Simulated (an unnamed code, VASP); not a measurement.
Two plane-wave programs on Fe

```xyz
1
Lattice="0.0000 1.8209 1.8209 1.8209 0.0000 1.8209 1.8209 1.8209 0.0000" Properties=species:S:1:pos:R:3 pbc="T T T"
Fe    0.0000    0.0000    0.0000
```

Alike in both runs: functional PBE; k mesh 15 × 15 × 15; occupations fermi-dirac, width 0.05 eV; collinear spin.

The unnamed code relaxed the structure, and its values are those at the end. VASP's run is a single point on that final structure, the one shown.

```csv
,VASP,unnamed code
version,VASP 6.6.1,unnamed code
potentials or method,"VASP PAW PBE potentials, release 64 (Fe)","plane waves (420 eV) with PAW, scalar-relativistic"
plane-wave cutoff (eV),540,420
valence electrons in the cell,8,16
```

```tsv
	VASP	unnamed code	unnamed code less VASP
pressure (GPa)	-0.2	0.0	+0.21
net moment per atom (μB)	2.61	2.61	-0.001
size of the moment on the site where the two differ most (μB)	2.61	2.65	+0.046
```

Site moments also hang on the region over which each program counts them. VASP's potentials hold 8 valence electrons a cell and the unnamed code's 16, so a difference there can come from the potentials and not from the codes.

How long it took:

|  | unnamed code | VASP |
| --- | --- | --- |
| wall time | 26 s | not given |
| run on | 1 thread | 4 cores (one MPI rank each) |
| processor | Intel Xeon Platinum 8259CL (Skylake/Cascade Lake) | AMD EPYC 7R13 (Zen 3) |
| launch command | `dft run input.yaml --threads 1 --pin off --max-ram 3584MiB --backend cpu --events-out ev --progress --plain --runs-dir out` | `mpirun -np 4 vasp_std > vasp.out` |

Each time is that of a single run on a host shared with other jobs, which can slow it. The unnamed code's time covers its whole relaxation, of 5 steps. The unnamed code was a development build.
